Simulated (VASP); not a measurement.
# MnS (F-43m) in VASP: further runs, part 2 of 2

VASP 6.6.1. The steps go on from the part before.

## 3. Single point, PBE, collinear spin, ferromagnetic start (15.74 Å³/atom)

This run uses another cell than the first one, of 15.74 Å³/atom.

Contents of INCAR:

```
SYSTEM = MnS
ALGO = All
EDIFF = 1E-6
ENCUT = 540
GGA = PE
GGA_COMPAT = .FALSE.
ISEARCH = 1
ISIF = 2
ISMEAR = -1
ISPIN = 2
KPAR = 4
LASPH = .TRUE.
LCHARG = .TRUE.
LMAXMIX = 4
LORBIT = 11
LREAL = .FALSE.
LVHAR = .TRUE.
LWAVE = .FALSE.
MAGMOM = 4 0
NBANDS = 20
NELM = 300
PREC = Accurate
SIGMA = 0.05
```

Contents of KPOINTS:

```
k-points
0
G
  9 9 9
  0 0 0
```

Contents of POSCAR:

```
MnS
1.0
    0.0000000000      2.5060127231      2.5060127231
    2.5060127231      0.0000000000      2.5060127231
    2.5060127231      2.5060127231      0.0000000000
Mn S
1 1
Direct
    0.0000000000      0.0000000000      0.0000000000
    0.7500000000      0.7500000000      0.7500000000
```

Potentials or basis: VASP PAW PBE potentials, release 64 (Mn_pv, S).

Started as:

```sh
$ cat potpaw_PBE.64/Mn_pv/POTCAR potpaw_PBE.64/S/POTCAR > POTCAR
$ mpirun -np 4 vasp_std > vasp.out
```

OUTCAR:

```text
SYSTEM = MnS
   EDIFF = 1E-6
   ENCUT = 540
   GGA = PE
   ISIF = 2
   ISMEAR = -1
   ISPIN = 2
   LASPH = .TRUE.
   LORBIT = 11
   LREAL = .FALSE.
   NELM = 300
   PREC = Accurate

 ion  position               nearest neighbor table
   1  0.000  0.000  0.000-   2 2.17   2 2.17   2 2.17   2 2.17
   2  0.750  0.750  0.750-   1 2.17   1 2.17   1 2.17   1 2.17

  LATTYP: Found a face centered cubic cell.
 ALAT       =     5.0120254462

  Lattice vectors:

 A1 = (   0.0000000000,   2.5060127231,   2.5060127231)
 A2 = (   2.5060127231,   0.0000000000,   2.5060127231)
 A3 = (   2.5060127231,   2.5060127231,   0.0000000000)

Analysis of symmetry for initial positions (statically):
=====================================================================
 Subroutine PRICEL returns:
 Original cell was already a primitive cell.

 Routine SETGRP: Setting up the symmetry group for a
 face centered cubic supercell.

 Subroutine GETGRP returns: Found 24 space group operations
 (whereof 24 operations were pure point group operations)
 out of a pool of 48 trial point group operations.

The static configuration has the point symmetry T_d .

Analysis of symmetry for dynamics (positions and initial velocities):
=====================================================================
 Subroutine PRICEL returns:
 Original cell was already a primitive cell.

 Routine SETGRP: Setting up the symmetry group for a
 face centered cubic supercell.

 Subroutine GETGRP returns: Found 24 space group operations
 (whereof 24 operations were pure point group operations)
 out of a pool of 48 trial point group operations.

The dynamic configuration has the point symmetry T_d .

Analysis of structural, dynamic, and magnetic symmetry:
=====================================================================
 Subroutine PRICEL returns:
 Original cell was already a primitive cell.

 Routine SETGRP: Setting up the symmetry group for a
 face centered cubic supercell.

 Subroutine GETGRP returns: Found 24 space group operations
 (whereof 24 operations were pure point group operations)
 out of a pool of 48 trial point group operations.

[... 141 lines left out ...]
 Free energy of the ion-electron system (eV)
  ---------------------------------------------------
  ext. energy  EPLUGINS =         0.00000000
  ---------------------------------------------------
  free energy    TOTEN  =       -13.68032770 eV

  energy without entropy =      -13.65987681  energy(sigma->0) =      -13.67010226

 E-fermi :   7.0098     XC(G=0): -11.0409

 val. band max:        7.0026870765   @ k =  -0.4444   0.3333   0.1111
 cond. band min:       7.0152037880   @ k =  -0.3333   0.3333   0.0000
 fundamental gap:      0.0125167115
 Fermi energy:         7.0097834006

 spin component 1

 k-point     1 :       0.0000    0.0000    0.0000
  band No.  band energies     occupation
      1     -40.5954      1.00000
      2     -40.5954      1.00000
      3     -40.5954      1.00000
      4      -8.1035      1.00000
      5       2.4573      1.00000
      6       2.4573      1.00000
[... 541 lines left out ...]
     19      23.7742      0.00000
     20      23.7742      0.00000

 [... further k-points ...]

 spin component 2

 k-point     1 :       0.0000    0.0000    0.0000
  band No.  band energies     occupation
      1     -40.8368      1.00000
      2     -40.8368      1.00000
      3     -40.8368      1.00000
      4      -8.1097      1.00000
      5       2.4056      1.00000
      6       2.4056      1.00000
[... 541 lines left out ...]
     19      23.7464      0.00000
     20      23.7464      0.00000

 [... further k-points ...]
[... 5 lines left out ...]
  --------------------------------------------------------------------------------------
  -------------------------------------------------------------------------------------
  Total       -0.4352709     -0.4352709     -0.4352709      0.0000000      0.0000000      0.0000000
  in kB      -22.1559496    -22.1559496    -22.1559496      0.0000000      0.0000000      0.0000000
  external PRESSURE =     -22.1559496 kB  Pullay stress =       0.0000000 kB

 VOLUME and BASIS-vectors are now :
 -----------------------------------------------------------------------------
  energy-cutoff  :      540.00
  volume of cell :       31.48
      direct lattice vectors                 reciprocal lattice vectors
     0.000000000  2.506012723  2.506012723    -0.199520136  0.199520136  0.199520136
     2.506012723  0.000000000  2.506012723     0.199520136 -0.199520136  0.199520136
     2.506012723  2.506012723  0.000000000     0.199520136  0.199520136 -0.199520136

 POSITION                                       TOTAL-FORCE (eV/Angst)
 -----------------------------------------------------------------------------------
      0.00000      0.00000      0.00000         0.000000      0.000000      0.000000
      3.75902      3.75902      3.75902        -0.000000     -0.000000     -0.000000
 -----------------------------------------------------------------------------------
    total drift:                               -0.000001     -0.000001     -0.000001

  FREE ENERGIE OF THE ION-ELECTRON SYSTEM (eV)
  ---------------------------------------------------
  free  energy   TOTEN  =       -13.6803277004 eV

  energy  without entropy=      -13.6598756742  energy(sigma->0) =      -13.67010169

 total charge

# of ion       s       p       d       tot
------------------------------------------
    1        0.338   6.291   5.322  11.951
    2        1.320   2.410   0.000   3.730
--------------------------------------------------
tot          1.657   8.701   5.322  15.681

 magnetization (x)

# of ion       s       p       d       tot
------------------------------------------
    1       -0.007  -0.004  -0.233  -0.244
    2        0.001   0.006   0.000   0.006
--------------------------------------------------
tot         -0.006   0.002  -0.233  -0.238
```

OSZICAR:

```text
N       E                     dE             d eps       ncg     rms           ort
DAV:   1     0.167009076896E+03    0.16701E+03   -0.11530E+04   700   0.125E+03
DAV:   2    -0.632641928602E+01   -0.17334E+03   -0.16416E+03   700   0.303E+02
DAV:   3    -0.146266268832E+02   -0.83002E+01   -0.81988E+01   700   0.720E+01
DAV:   4    -0.147245012867E+02   -0.97874E-01   -0.97808E-01   700   0.796E+00
[... 49 lines left out ...]
CGA:  54    -0.136803258575E+02   -0.41526E-05   -0.41868E-05   700   0.262E-05   0.747E-06
CGA:  55    -0.136803271694E+02   -0.13119E-05   -0.14248E-05   700   0.303E-05  -0.508E-06
 trl  56    -0.136803277052E+02   -0.53583E-06   -0.54827E-06   700   0.245E-05  -0.501E-06
CGA:  57    -0.136803277004E+02   -0.53106E-06   -0.54827E-06   700   0.609E-06  -0.130E-06
   1 F= -.13680328E+02 E0= -.13670102E+02  d E =-.204520E-01  mag=    -0.2515
```

Wall time 98 s (4 MPI ranks of Intel Xeon Platinum 8375C at 2.90GHz (Ice Lake), shared host); peak memory 0.21 GiB.

Results:

* Free energy: -13.6803 eV
* Pressure: -2.2 GPa
* Net moment: -0.25 μB per cell
* Site moments: Mn -0.24; S +0.01 μB
* Valence electrons inside the program's atomic spheres: Mn 11.95; S 3.73

Caveat: semilocal functionals often make such compounds metallic where correlation or magnetic order opens a gap, which also shifts bond lengths. With open d or f shells a metallic result of PBE can be an artefact of self-interaction; +U or a hybrid may open a gap.

## 4. Single point, r2SCAN+D3(BJ), collinear spin, ferromagnetic start

Contents of POSCAR:

```
MnS
1.0
    0.0000000000      2.4734634191      2.4734634191
    2.4734634191      0.0000000000      2.4734634191
    2.4734634191      2.4734634191      0.0000000000
Mn S
1 1
Direct
    0.0000000000      0.0000000000      0.0000000000
    0.7500000000      0.7500000000      0.7500000000
```

Contents of INCAR.step1:

```
PREC = Accurate ; ENCUT = 520
ISMEAR = -1 ; SIGMA = 0.05
LREAL = False ; LASPH = True
NELM = 150 ; ISPIN = 2
MAGMOM = 4 0 ; LMAXMIX = 4
NBANDS = 20 ; GGA = PE
ALGO = Normal ; EDIFF = 1E-4
LWAVE = True ; LCHARG = False
```

Contents of INCAR.step2:

```
PREC = Accurate ; ENCUT = 520
EDIFF = 1E-6 ; ISMEAR = -1
SIGMA = 0.05 ; LREAL = False
LASPH = True ; NELM = 150
ALGO = Normal ; ISIF = 2
LWAVE = False ; LCHARG = False
ISPIN = 2 ; MAGMOM = 4 0
LORBIT = 11 ; LMAXMIX = 4
METAGGA = R2SCAN ; LMIXTAU = True
IVDW = 12 ; VDW_S6 = 1.0
VDW_S8 = 0.78981345 ; VDW_A1 = 0.49484001
VDW_A2 = 5.73083694 ; NBANDS = 20
ISTART = 1
```

Contents of KPOINTS:

```
regular mesh
0
Gamma
  9 9 9
```

Started as:

```sh
$ cat potpaw_PBE.64/Mn_pv/POTCAR potpaw_PBE.64/S/POTCAR > POTCAR
$ cp INCAR.step1 INCAR
$ mpirun -np 1 vasp_std > vasp.out
$ cp INCAR.step2 INCAR
$ mpirun -np 1 vasp_std > vasp.out
```

Wall time 2.2 min (1 thread of Intel Xeon 6975P-C (Granite Rapids), shared host); peak memory 0.21 GiB.

The run converged. Its results:

```yaml
Free_energy: -23.6513 eV
Pressure: -1.2 GPa
Net_moment: 0.00 μB per cell
Valence_electrons_inside_the_program's_atomic_spheres: Mn 12.05; S 3.77
Dispersion_energy_per_atom: -0.225 eV
```

Levels at points of the mesh, in eV from the Fermi level:
Spin up:
| k point | band 6 | band 7 | band 8 | band 9 | band 10 | band 11 | band 12 | band 13 |
| --- | --- | --- | --- | --- | --- | --- | --- | --- |
| (0.00, 0.00, 0.00) | -4.92 | -4.92 | -0.93 | -0.93 | 3.98 | 3.98 | 3.98 | 4.34 |
Spin down:
| k point | band 7 | band 8 | band 9 | band 10 | band 11 | band 12 |
| --- | --- | --- | --- | --- | --- | --- |
| (0.00, 0.00, 0.00) | -4.92 | -0.93 | -0.93 | 3.99 | 3.99 | 3.99 |

Caveat: three body term missing; the moments typed at the start vanished in this run; the PAW data sets were made with another functional, which shifts forces and pressure a little; semilocal functionals often make such compounds metallic where correlation or magnetic order opens a gap, which also shifts bond lengths. With open d or f shells a metallic result of r2SCAN can be an artefact of self-interaction; +U or a hybrid may open a gap.
